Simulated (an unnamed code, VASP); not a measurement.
## Two plane-wave programs on Au

```xyz
1
Lattice="0.0000 2.1102 2.0479 2.1102 0.0000 2.0479 2.1102 2.1102 0.0000" Properties=species:S:1:pos:R:3 pbc="T T T"
Au    0.0000    0.0000    0.0000
```

Change from the starting cell: strain +0.015 along x and y, -0.015 along z, atoms carried along.

Alike in both runs: task single point; functional PBE; k mesh 24 × 24 × 24; occupations gaussian, width 0.15 eV; no spin polarisation.

|  | VASP | unnamed code |
| --- | --- | --- |
| version | VASP 6.6.1 | unnamed code |
| potentials or method | VASP PAW PBE potentials, release 64 (Au) | scalar-relativistic, plane waves, PAW |
| plane-wave cutoff (eV) | 520 | 420 |
| valence electrons in the cell | 11 | 19 |

VASP gave:

* gap on the k mesh at the Fermi level (eV): none
* pressure (GPa): -2.1
* traceless stress, the component that is largest in VASP (GPa): 0.50

Task: What did the unnamed code give for the same quantities?

Result: gap on the k mesh at the Fermi level (eV): none; pressure (GPa): -1.9; traceless stress, the component that is largest in VASP (GPa): 0.50.

A gap of «none» marks a metal or a gap that the smearing closes. VASP's potentials hold 11 valence electrons a cell and the unnamed code's 19, so a difference there can come from the potentials and not from the codes.

Spin-orbit coupling is off throughout.

Time and hardware:

|  | VASP | unnamed code |
| --- | --- | --- |
| wall time | not given | 6.9 s |
| run on | 1 core | 2 threads |
| processor | Intel Xeon 8259CL | Intel Xeon Platinum 8259CL (Skylake/Cascade Lake) |
| launch command | `mpirun -np 1 vasp_std > vasp.out` | `dft run input.yaml --threads 2 --pin off --max-ram 5120MiB --backend cpu --events-out ev --progress --plain --runs-dir out` |

Each run was timed once on a shared host, so it is rough. A time includes anything else that the run computed. The unnamed code was a development build. These times show the scale of the cost.
